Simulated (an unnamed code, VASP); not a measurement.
## Two plane-wave programs on SiO2

File INCAR:

```
ALGO = Normal
EDIFF = 1E-7
EDIFFG = -0.04
ENCUT = 600
GGA = PE
IBRION = 2
ISIF = 3
ISMEAR = 0
LASPH = T
LCHARG = F
LREAL = F
LWAVE = F
NELM = 60
NSW = 90
PREC = Accurate
SIGMA = 0.1
```

The input KPOINTS:

```
k-points
0
Gamma
  4 4 4
```

File POSCAR:

```
SiO2
1.0
   -4.4615023800      4.4615023800      2.6776922900
    4.4615023800     -4.4615023800      2.6776922900
    4.4615023800      4.4615023800     -2.6776922900
Si O
4 8
Direct
    0.6804985700      0.6804985700      0.3609971300
    0.3195014300      0.3195014300      0.6390028700
    0.3195014300      0.6804985700      0.0000000000
    0.6804985700      0.3195014300      0.0000000000
    0.5000000000      0.5000000000      0.5000000000
    0.0000000000      0.0000000000      0.5000000000
    0.5154929200      0.6444634800      0.1599564100
    0.6444634800      0.4845070800      0.1289705600
    0.3555365200      0.5154929200      0.8710294400
    0.4845070800      0.3555365200      0.8400435900
    0.0000000000      0.5000000000      0.0000000000
    0.5000000000      0.0000000000      0.0000000000
```

Input for the unnamed code:

```yaml
crystal:
  lattice:
    - [-4.46150238, 4.46150238, 2.67769229]
    - [4.46150238, -4.46150238, 2.67769229]
    - [4.46150238, 4.46150238, -2.67769229]
  atoms:
    - { symbol: Si, position: [0.68049857, 0.68049857, 0.36099713] }
    - { symbol: Si, position: [0.31950143, 0.31950143, 0.63900287] }
    - { symbol: Si, position: [0.31950143, 0.68049857, 0.0] }
    - { symbol: Si, position: [0.68049857, 0.31950143, 0.0] }
    - { symbol: O, position: [0.5, 0.5, 0.5] }
    - { symbol: O, position: [0.0, 0.0, 0.5] }
    - { symbol: O, position: [0.51549292, 0.64446348, 0.15995641] }
    - { symbol: O, position: [0.64446348, 0.48450708, 0.12897056] }
    - { symbol: O, position: [0.35553652, 0.51549292, 0.87102944] }
    - { symbol: O, position: [0.48450708, 0.35553652, 0.84004359] }
    - { symbol: O, position: [0.0, 0.5, 0.0] }
    - { symbol: O, position: [0.5, 0.0, 0.0] }
basis:
  ecutwfc: 420
kpoints:
  mp_grid: { grid: [4, 4, 4] }
hamiltonian:
  xc: pbe
scf:
  occupations: { method: gaussian, width: 0.1 }
  lower_state_search: "off"
output:
  forces: true
  stress: true
  eigenvalues: true
relax:
  adjacent_minimum: "off"
  f_tol: 0.04
  max_steps: 70
  cell: { stress_tol: 0.4 }
```

Alike in both runs: task relaxation of cell and atoms; functional PBE; k mesh 4 × 4 × 4; occupations gaussian, width 0.1 eV; no spin polarisation.

|  | VASP | unnamed code |
| --- | --- | --- |
| version | VASP 6.6.1 | unnamed code |
| potentials or method | VASP PAW PBE potentials, release 64 (Si, O) | scalar-relativistic, plane waves, PAW |
| plane-wave cutoff (eV) | 600 | 420 |
| valence electrons in the cell | 64 | 64 |

```tsv
	VASP	unnamed code	unnamed code less VASP
gap on the k mesh at the Fermi level, each at its own relaxed structure (eV)	5.36	5.36	-0.005
relaxed volume (Å³/atom)	17.82	17.83	+0.010
relaxed length of the cell vector where the two differ most in proportion (Å)	6.895	6.892	-0.0033
```

Cost of the runs:

|  | unnamed code | VASP |
| --- | --- | --- |
| wall time | 59 s | not given |
| run on | 1 thread | 1 core |
| processor | Intel Xeon Platinum 8259CL (Skylake/Cascade Lake) | Intel Xeon 6975P-C (Granite Rapids) |
| launch command | `dft run input.yaml --threads 1 --pin off --max-ram 2560MiB --backend cpu --events-out ev --progress --plain --runs-dir out` | `mpirun -np 1 vasp_std > vasp.out` |

Each time is that of a single run on a host shared with other jobs, which can slow it. The unnamed code's time covers its whole relaxation, of 7 steps. The unnamed code was a development build. These times show the scale of the cost.
